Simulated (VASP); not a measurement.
# Zn2SiN3 (P6/mmm) in VASP: notebook

The runs below take Zn2SiN3 through single point, relaxation of cell and atoms, with PBE.

All numbers are computed with VASP 6.6.1; they aren't measurements. Logs are shortened: lines on timing, memory, paths and dates and some standing lists are left out, and cuts for length are marked.

### 1 The cell of the first run

It takes space group P6/mmm (No. 191, hexagonal). Conventional cell: a = 3.539 Å, b = 3.539 Å, c = 8.526 Å, α = 90.00°, β = 90.00°, γ = 120.00°. Within 2.5 Å of Zn (site symmetry 6mm) lie 1 N at 1.84 Å and 1 Si at 2.43 Å. Si (site symmetry 6/mmm) has 6 N at 2.04 Å and 2 Zn at 2.43 Å within 2.7 Å. N (site symmetry -6m2) has 3 Si at 2.04 Å and 3 N at 2.04 Å within 2.7 Å. N (site symmetry 6/mmm) has 2 Zn at 1.84 Å within 2.4 Å.

The cell was generated, and may not be a known phase.

### 2 Single point, PBE, collinear spin, ferromagnetic start

The input, INCAR:

```
PREC     = Accurate       # precision mode
ENCUT    = 520            # plane-wave cutoff, eV
EDIFF    = 1E-7           # SCF threshold, eV
ISMEAR   = 0              # smearing method
SIGMA    = 0.1            # smearing width, eV
LREAL    = False          # projectors in reciprocal space
LASPH    = True           # aspherical terms in the spheres
NELM     = 150            # most SCF steps
ALGO     = Normal         # electronic algorithm
ISIF     = 2              # what is computed and relaxed
LWAVE    = False          # write WAVECAR
LCHARG   = True           # write CHGCAR
ISPIN    = 2              # spin polarisation
MAGMOM   = 0 0 0 1 1 1    # initial moments
LORBIT   = 11             # projections on sites
GGA      = PE             # functional
LELF     = True           # ELF
LVHAR    = True         
NBANDS   = 34             # bands
```

The input, KPOINTS:

```
Automatic mesh
0
Gamma
  6 6 2
```

The input, POSCAR:

```
Zn2SiN3
1.0
    3.5386140078      0.0000000000      0.0000000000
   -1.7693070039      3.0645296250      0.0000000000
    0.0000000000      0.0000000000      8.5260691154
Zn Si N
2 1 3
Direct
    0.0000000000      0.0000000000      0.7846983073
    0.0000000000      0.0000000000      0.2153016927
    0.0000000000      0.0000000000      0.5000000000
    0.3333333333      0.6666666667      0.5000000000
    0.6666666667      0.3333333333      0.5000000000
    0.0000000000      0.0000000000      0.0000000000
```

Potentials or basis: VASP PAW PBE potentials, release 64 (Zn, Si, N).

Command:

```bash
cat potpaw_PBE.64/Zn/POTCAR potpaw_PBE.64/Si/POTCAR potpaw_PBE.64/N/POTCAR > POTCAR
mpirun -np 1 vasp_std > vasp.out
```

OUTCAR:

```text
PREC = Accurate
   ENCUT = 520
   EDIFF = 1E-7
   ISMEAR = 0
   LREAL = False
   LASPH = True
   NELM = 150
   ISIF = 2
   ISPIN = 2
   LORBIT = 11
   GGA = PE

 ion  position               nearest neighbor table
   1  0.000  0.000  0.785-   6 1.84   3 2.43
   2  0.000  0.000  0.215-   6 1.84   3 2.43
   3  0.000  0.000  0.500-   4 2.04   5 2.04   5 2.04   4 2.04   5 2.04   4 2.04   1 2.43   2 2.43

   4  0.333  0.667  0.500-   3 2.04   3 2.04   3 2.04
   5  0.667  0.333  0.500-   3 2.04   3 2.04   3 2.04
   6  0.000  0.000  0.000-   1 1.84   2 1.84

  LATTYP: Found a hexagonal cell.
 ALAT       =     3.5386140078
 C/A-ratio  =     2.4094374511

  Lattice vectors:

 A1 = (   3.5386140078,   0.0000000000,   0.0000000000)
 A2 = (  -1.7693070039,   3.0645296250,   0.0000000000)
 A3 = (   0.0000000000,   0.0000000000,   8.5260691154)

Analysis of symmetry for initial positions (statically):
=====================================================================
 Subroutine PRICEL returns:
 Original cell was already a primitive cell.

 Routine SETGRP: Setting up the symmetry group for a
 hexagonal supercell.

 Subroutine GETGRP returns: Found 24 space group operations
 (whereof 24 operations were pure point group operations)
 out of a pool of 24 trial point group operations.

The static configuration has the point symmetry D_6h.

Analysis of symmetry for dynamics (positions and initial velocities):
=====================================================================
 Subroutine PRICEL returns:
 Original cell was already a primitive cell.

 Routine SETGRP: Setting up the symmetry group for a
 hexagonal supercell.

 Subroutine GETGRP returns: Found 24 space group operations
 (whereof 24 operations were pure point group operations)
 out of a pool of 24 trial point group operations.

The dynamic configuration has the point symmetry D_6h.

Analysis of structural, dynamic, and magnetic symmetry:
=====================================================================
 Subroutine PRICEL returns:
 Original cell was already a primitive cell.

 Routine SETGRP: Setting up the symmetry group for a
 hexagonal supercell.

 Subroutine GETGRP returns: Found 24 space group operations
 (whereof 24 operations were pure point group operations)
 out of a pool of 24 trial point group operations.

The overall configuration has the point symmetry D_6h.

 Subroutine INISYM returns: Found 24 space group operations
 (whereof 24 operations are pure point group operations),
 and found     1 'primitive' translations

----------------------------------------------------------------------------------------

                                     Primitive cell

  volume of cell :      92.4583

  direct lattice vectors                    reciprocal lattice vectors
     3.538614008  0.000000000  0.000000000     0.282596519  0.163157176  0.000000000
    -1.769307004  3.064529625  0.000000000     0.000000000  0.326314352  0.000000000
     0.000000000  0.000000000  8.526069115     0.000000000  0.000000000  0.117287344

  length of vectors
     3.538614008  3.538614008  8.526069115     0.326314352  0.326314352  0.117287344

  position of ions in fractional coordinates (direct lattice)
     0.000000000  0.000000000  0.784698307
     0.000000000  0.000000000  0.215301693
     0.000000000  0.000000000  0.500000000
     0.333333333  0.666666667  0.500000000
     0.666666667  0.333333333  0.500000000
     0.000000000  0.000000000  0.000000000

  ion indices of the primitive-cell ions
   primitive index   ion index
                 1           1
                 2           2
                 3           3
                 4           4
                 5           5
                 6           6

----------------------------------------------------------------------------------------

 KPOINTS: Automatic mesh

Automatic generation of k-mesh.
 Grid dimensions read from file:
 generate k-points for:    6    6    2

 Generating k-lattice:

  Cartesian coordinates                     Fractional coordinates (reciprocal lattice)
[... 56 lines left out ...]
      3      -9.1638      1.00000
      4      -5.8011      1.00000
      5      -4.7889      1.00000
      6      -4.7701      1.00000
[... 424 lines left out ...]
 k-point    14 :       0.3333    0.3333    0.5000
  band No.  band energies     occupation
      1     -13.1848      1.00000
      2     -13.1848      1.00000
      3     -12.0012      1.00000
      4      -8.5493      1.00000
      5      -5.4475      1.00000
      6      -4.8119      1.00000
[... 25 lines left out ...]
     32      12.7001      0.00000
     33      12.7088      0.00000
 Fermi energy:         2.1213600767

 spin component 2

 k-point     1 :       0.0000    0.0000    0.0000
  band No.  band energies     occupation
      1     -16.2742      1.00000
      2     -10.9306      1.00000
      3      -7.9519      1.00000
      4      -5.7424      1.00000
      5      -4.5947      1.00000
      6      -4.5947      1.00000
[... 25 lines left out ...]
     32      13.9422      0.00000
     33      14.6856      0.00000

 k-point     2 :       0.1667    0.0000    0.0000
  band No.  band energies     occupation
      1     -15.9436      1.00000
      2     -10.8509      1.00000
      3      -9.0158      1.00000
      4      -5.6606      1.00000
      5      -4.6940      1.00000
      6      -4.6650      1.00000
[... 424 lines left out ...]
 k-point    14 :       0.3333    0.3333    0.5000
  band No.  band energies     occupation
      1     -13.0628      1.00000
      2     -13.0628      1.00000
      3     -10.5568      1.00000
      4      -8.4912      1.00000
      5      -5.3119      1.00000
      6      -4.6944      1.00000
[... 25 lines left out ...]
     32      12.7423      0.00000
     33      13.0269      0.00000
 [bands above 33 left out]

------------------------ aborting loop because EDIFF is reached ----------------------------------------

  FORCE on cell =-STRESS in cart. coord.  units (eV):
  Direction    XX          YY          ZZ          XY          YZ          ZX
  --------------------------------------------------------------------------------------
  -------------------------------------------------------------------------------------
  Total        0.0008212      0.0008212      0.5519383      0.0000000     -0.0000000      0.0000000
  in kB        0.0142302      0.0142302      9.5643456      0.0000000     -0.0000000      0.0000000
  external PRESSURE =       3.1976020 kB  Pullay stress =       0.0000000 kB

 VOLUME and BASIS-vectors are now :
 -----------------------------------------------------------------------------
  energy-cutoff  :      520.00
  volume of cell :       92.46
      direct lattice vectors                 reciprocal lattice vectors
     3.538614008  0.000000000  0.000000000     0.282596519  0.163157176  0.000000000
    -1.769307004  3.064529625  0.000000000     0.000000000  0.326314352  0.000000000
     0.000000000  0.000000000  8.526069115     0.000000000  0.000000000  0.117287344

 POSITION                                       TOTAL-FORCE (eV/Angst)
 -----------------------------------------------------------------------------------
      0.00000      0.00000      6.69039         0.000000      0.000000     -0.091044
      0.00000      0.00000      1.83568        -0.000000      0.000000      0.091044
      0.00000      0.00000      4.26303        -0.000000     -0.000000      0.000000
     -0.00000      2.04302      4.26303        -0.000000     -0.000000      0.000000
      1.76931      1.02151      4.26303         0.000000     -0.000000     -0.000000
      0.00000      0.00000      0.00000        -0.000000     -0.000000      0.000000
 -----------------------------------------------------------------------------------
    total drift:                               -0.000000      0.000000      0.000000

  FREE ENERGIE OF THE ION-ELECTRON SYSTEM (eV)
  ---------------------------------------------------
  free  energy   TOTEN  =       -23.2956033665 eV

  energy  without entropy=      -23.2762977212  energy(sigma->0) =      -23.28595054

 total charge

# of ion       s       p       d       tot
------------------------------------------
    1        0.681   0.363   9.748  10.792
    2        0.681   0.363   9.748  10.792
    3        0.690   0.775   0.000   1.465
    4        1.363   2.162   0.000   3.525
    5        1.363   2.162   0.000   3.525
    6        1.297   2.229   0.000   3.526
--------------------------------------------------
tot          6.075   8.052  19.497  33.624

 magnetization (x)

# of ion       s       p       d       tot
------------------------------------------
    1        0.022   0.004   0.024   0.050
    2        0.022   0.004   0.024   0.050
    3       -0.004  -0.002   0.000  -0.006
    4        0.002   0.070   0.000   0.072
    5        0.002   0.070   0.000   0.072
    6        0.024   0.764   0.000   0.788
--------------------------------------------------
tot          0.070   0.908   0.048   1.027
```

It took 4.9 min on 1 thread of Intel Xeon 8259CL, shared host; peak memory 0.24 GiB.

Results:

- Free energy: -23.2956 eV
- Pressure: 0.3 GPa
- Largest force: 0.091 eV/Å
- Net moment: 1.43 μB per cell
- Site moments: Zn +0.05; Si -0.01; N +0.07, +0.79 (each value once) μB
- Valence electrons inside the program's atomic spheres: Zn 10.79; Si 1.47; N 3.52, 3.53 (each value once)

Forces on the atoms (eV/Å):
```
Zn   0.000  0.000 -0.091
Zn   0.000  0.000  0.091
Si   0.000  0.000  0.000
N    0.000  0.000  0.000
N    0.000  0.000  0.000
N    0.000  0.000  0.000
```

Stress tensor (GPa, compression positive):
```
0.00 0.00 0.00
0.00 0.00 0.00
0.00 0.00 0.96
```

Levels at points of the mesh, in eV from the Fermi level:
Spin up:
| k point | band 19 | band 20 | band 21 | band 22 | band 23 | band 24 | band 25 | band 26 |
| --- | --- | --- | --- | --- | --- | --- | --- | --- |
| (0.00, 0.00, 0.00) | -3.07 | -3.07 | -1.07 | -1.07 | 0.49 | 0.89 | 1.02 | 5.74 |
| (0.50, 0.00, 0.00) | -2.80 | -1.38 | -0.30 | 0.22 | 0.55 | 1.23 | 2.41 | 2.65 |
| (0.00, 0.00, 0.50) | -3.05 | -2.47 | -1.09 | -1.09 | -0.63 | 0.49 | 2.45 | 4.30 |
| (0.50, 0.00, 0.50) | -2.42 | -1.40 | -0.02 | 0.39 | 0.52 | 1.23 | 1.52 | 3.55 |
Spin down:
| k point | band 18 | band 19 | band 20 | band 21 | band 22 | band 23 |
| --- | --- | --- | --- | --- | --- | --- |
| (0.00, 0.00, 0.00) | -3.68 | -2.98 | -2.98 | 0.68 | 0.87 | 0.87 |
| (0.50, 0.00, 0.00) | -2.54 | -1.63 | -0.16 | 0.40 | 0.44 | 0.69 |
| (0.00, 0.00, 0.50) | -2.97 | -2.97 | -2.23 | -0.43 | 0.68 | 0.85 |
| (0.50, 0.00, 0.50) | -3.24 | -1.27 | 0.14 | 0.42 | 0.59 | 0.65 |

Caveat: the k points lie up to 0.37 Å⁻¹ apart.

### 3 Single point, PBE, collinear spin, ferromagnetic start

The input, INCAR:

```
SYSTEM = Zn2SiN3
  PREC = Accurate
  ENCUT = 520
  EDIFF = 1E-6
  ISMEAR = 0
  SIGMA = 0.1
  LREAL = .FALSE.
  LASPH = .TRUE.
  NELM = 150
  ALGO = Normal
  ISIF = 2
  LWAVE = .FALSE.
  LCHARG = .FALSE.
  ISPIN = 2
  MAGMOM = 0 0 0 1 1 1
  LORBIT = 11
  GGA = PE
  NBANDS = 34
```

The input, KPOINTS:

```
regular mesh
0
G
  6 6 2
  0 0 0
```

The input, POSCAR:

```
Zn2SiN3
1.0
    3.5980417800      0.0000000000      0.0000000000
   -1.7990208900      3.1159955900      0.0000000000
    0.0000000000      0.0000000000      8.2502923700
Zn Si N
2 1 3
Direct
    0.0000000000      0.0000000000      0.7159015700
    0.0000000000      0.0000000000      0.2840984300
    0.0000000000      0.0000000000      0.5000000000
    0.3333333300      0.6666666700      0.5000000000
    0.6666666700      0.3333333300      0.5000000000
    0.0000000000      0.0000000000      0.0000000000
```

Potentials or basis: VASP PAW PBE potentials, release 64 (Zn, Si, N).

Command:

```bash
cat potpaw_PBE.64/Zn/POTCAR potpaw_PBE.64/Si/POTCAR potpaw_PBE.64/N/POTCAR > POTCAR
mpirun -np 1 vasp_std > vasp.out
```

Wall time 3.9 min (1 thread of Intel Xeon 8259CL, shared host); peak memory 0.25 GiB.

The run converged. Its results:

| Item | Value |
| --- | --- |
| Free energy | -16.2128 eV |
| Pressure | 25.8 GPa |
| Largest force | 15.367 eV/Å |
| Net moment | 2.73 μB per cell |
| Site moments | Zn +0.05; Si +0.02; N +0.32, +1.16 (each value once) μB |
| Valence electrons inside the program's atomic spheres | Zn 11.01; Si 1.84; N 3.53, 3.35 (each value once) |

Forces on the atoms (eV/Å):
```
Zn    0.000   0.000  15.367
Zn    0.000   0.000 -15.367
Si    0.000   0.000   0.000
N     0.000   0.000   0.000
N     0.000   0.000   0.000
N     0.000   0.000   0.000
```

Stress tensor (GPa, compression positive):
```
 4.10  0.00  0.00
 0.00  4.10  0.00
 0.00  0.00 69.14
```

Levels at points of the mesh, in eV from the Fermi level:
Spin up:
| k point | band 21 | band 22 | band 23 | band 24 | band 25 | band 26 |
| --- | --- | --- | --- | --- | --- | --- |
| (0.00, 0.00, 0.00) | -1.40 | -1.40 | -0.06 | 0.52 | 1.12 | 4.81 |
| (0.50, 0.00, 0.00) | -0.35 | -0.27 | 0.14 | 0.95 | 2.36 | 3.44 |
| (0.00, 0.00, 0.50) | -1.43 | -1.43 | -0.23 | -0.06 | 2.44 | 3.42 |
| (0.50, 0.00, 0.50) | -0.46 | 0.11 | 0.32 | 0.95 | 1.87 | 3.96 |
Spin down:
```
           k point  band 16  band 17  band 18  band 19  band 20  band 21  band 22  band 23  band 24  band 25
(0.00, 0.00, 0.00)    -5.08    -4.24    -2.86    -2.86    -2.74     0.76     0.87     1.79     1.79     1.85
(0.50, 0.00, 0.00)    -4.32    -3.66    -1.66    -0.55    -0.05     0.43     0.76     1.41     1.48     2.95
(0.00, 0.00, 0.50)    -5.08    -4.75    -2.85    -2.85    -2.16     0.30     0.87     1.77     1.77     2.90
(0.50, 0.00, 0.50)    -4.17    -3.71    -2.37    -0.14     0.25     0.62     0.80     1.37     1.48     1.95
```

Caveat: the k points lie up to 0.38 Å⁻¹ apart; forces of over 1 eV/Å act on the atoms, so gaps and moduli don't describe the material at rest.

### 4 Relaxation of cell and atoms, PBE, collinear spin, ferromagnetic start

The input, INCAR:

```
SYSTEM = Zn2SiN3
  PREC = Accurate
  ENCUT = 600
  EDIFF = 1E-7
  ISMEAR = 0
  SIGMA = 0.1
  LREAL = .False.
  LASPH = .True.
  NELM = 150
  ALGO = Normal
  ISIF = 3
  LWAVE = .False.
  LCHARG = .False.
  ISPIN = 2
  MAGMOM = 0 0 0 1 1 1
  LORBIT = 11
  GGA = PE
  IBRION = 2
  NSW = 90
  EDIFFG = -0.04
```

The input, KPOINTS:

```
Automatic mesh
0
Gamma
  6 6 2
  0 0 0
```

POSCAR is that of step 3.

Command:

```bash
cat potpaw_PBE.64/Zn/POTCAR potpaw_PBE.64/Si/POTCAR potpaw_PBE.64/N/POTCAR > POTCAR
mpirun -np 1 vasp_std > vasp.out
```

Wall time 41 min (1 thread of Intel Xeon 8259CL, shared host); peak memory 0.29 GiB.

The run converged. Its results:

* Free energy: -23.3020 eV
* Relaxed volume: 15.42 Å³/atom
* Relaxed cell: a = 3.531 Å, b = 3.531 Å, c = 8.570 Å, α = 90.00°, β = 90.00°, γ = 120.00°
* Space group after relaxing (to 0.1 Å): P6/mmm (No. 191)
* Energy gained by relaxing: 1180.7 meV/atom
* Ionic steps: 13
* Pressure after relaxing: 0.0 GPa
* Largest force after relaxing: 0.005 eV/Å
* Net moment: 1.46 μB per cell
* Site moments: Zn +0.05; Si -0.01; N +0.07, +0.81 (each value once) μB
* Valence electrons inside the program's atomic spheres: Zn 10.78; Si 1.46; N 3.52, 3.51 (each value once)

Forces in eV/Å, atoms in the order of the input:
```
Zn   0.000  0.000  0.005
Zn   0.000  0.000 -0.005
Si   0.000  0.000  0.000
N    0.000  0.000  0.000
N    0.000  0.000  0.000
N    0.000  0.000  0.000
```

Stress tensor (GPa, compression positive):
```
 0.10  0.00  0.00
 0.00  0.10  0.00
 0.00  0.00 -0.14
```

Step by step:
```tsv
step	energy change (eV)	largest force (eV/Å)	pressure (GPa)	volume (Å³)
1	0.0000	15.3660	25.69	92.50
2	-5.2079	0.7164	-10.30	126.73
3	-6.1209	1.0968	-8.47	108.88
4	-6.1413	1.1824	-8.19	108.20
5	-6.1642	1.7769	-6.49	104.87
6	-6.1741	1.5977	-6.99	105.68
7	-6.8171	1.4581	-3.38	96.49
8	-7.0307	0.5456	2.93	89.19
9	-7.0316	0.6277	2.43	89.64
10	-7.0775	0.1922	1.24	91.35
11	-7.0779	0.1176	1.32	91.21
12	-7.0835	0.0367	-0.31	92.88
13	-7.0839	0.0055	0.02	92.52
```

Final structure:
```
CELL_PARAMETERS angstrom
3.53068 0.00000 0.00000
-1.76534 3.05766 0.00000
0.00000 0.00000 8.56997
ATOMIC_POSITIONS crystal
Zn 0.00000 0.00000 0.78442
Zn 0.00000 0.00000 0.21558
Si 0.00000 0.00000 0.50000
N 0.33333 0.66667 0.50000
N 0.66667 0.33333 0.50000
N 0.00000 0.00000 0.00000
```

Levels at points of the mesh, in eV from the Fermi level:
Spin up:
| k point | band 19 | band 20 | band 21 | band 22 | band 23 | band 24 | band 25 | band 26 |
| --- | --- | --- | --- | --- | --- | --- | --- | --- |
| (0.00, 0.00, 0.00) | -3.07 | -3.07 | -1.10 | -1.10 | 0.52 | 0.86 | 1.00 | 5.70 |
| (0.50, 0.00, 0.00) | -2.83 | -1.41 | -0.31 | 0.24 | 0.58 | 1.25 | 2.36 | 2.58 |
| (0.00, 0.00, 0.50) | -3.06 | -2.45 | -1.11 | -1.11 | -0.70 | 0.52 | 2.41 | 4.29 |
| (0.50, 0.00, 0.50) | -2.47 | -1.43 | -0.01 | 0.39 | 0.55 | 1.25 | 1.48 | 3.48 |
Spin down:
```
           k point  band 17  band 18  band 19  band 20  band 21  band 22  band 23  band 24
(0.00, 0.00, 0.00)    -4.15    -3.68    -2.98    -2.98     0.69     0.90     0.90     1.12
(0.50, 0.00, 0.00)    -3.49    -2.54    -1.62    -0.16     0.41     0.47     0.73     1.38
(0.00, 0.00, 0.50)    -5.10    -2.98    -2.98    -2.20    -0.50     0.69     0.88     0.88
(0.50, 0.00, 0.50)    -3.33    -3.24    -1.28     0.15     0.45     0.60     0.68     1.38
```

Caveat: the k points lie up to 0.37 Å⁻¹ apart in the final cell.

### 5 Overview

| task | cell | cutoff (eV) | gap on the mesh (eV) | pressure (GPa) | moment (μB) | largest force (eV/Å) |
| --- | --- | --- | --- | --- | --- | --- |
| single point | a = 3.539, b = 3.539, c = 8.526 Å, angles 90.0, 90.0, 120.0°, 6 atoms, atomic positions A | 520 | none | 0.3 | 1.43 | 0.09 |
| single point | a = 3.598, b = 3.598, c = 8.250 Å, angles 90.0, 90.0, 120.0°, 6 atoms, atomic positions B | 520 | none | 25.8 | 2.73 | 15.37 |
| relaxation of cell and atoms | relaxed from a = 3.598, b = 3.598, c = 8.250 Å, angles 90.0, 90.0, 120.0°, 6 atoms, atomic positions B | 600 | none | 0.0 | 1.46 | 0.01 |

Alike in all rows: level PBE; potentials or basis VASP PAW PBE potentials, release 64 (Zn, Si, N); spin collinear, ferromagnetic start; k mesh 6 × 6 × 2; smearing gaussian 0.1 eV.

Caveats: all runs use coarse meshes; forces of over 1 eV/Å act on the atoms, so gaps and moduli don't describe the material at rest (at least some runs).

Total energies depend on the potentials used, so only differences within one code and one set of settings carry meaning.
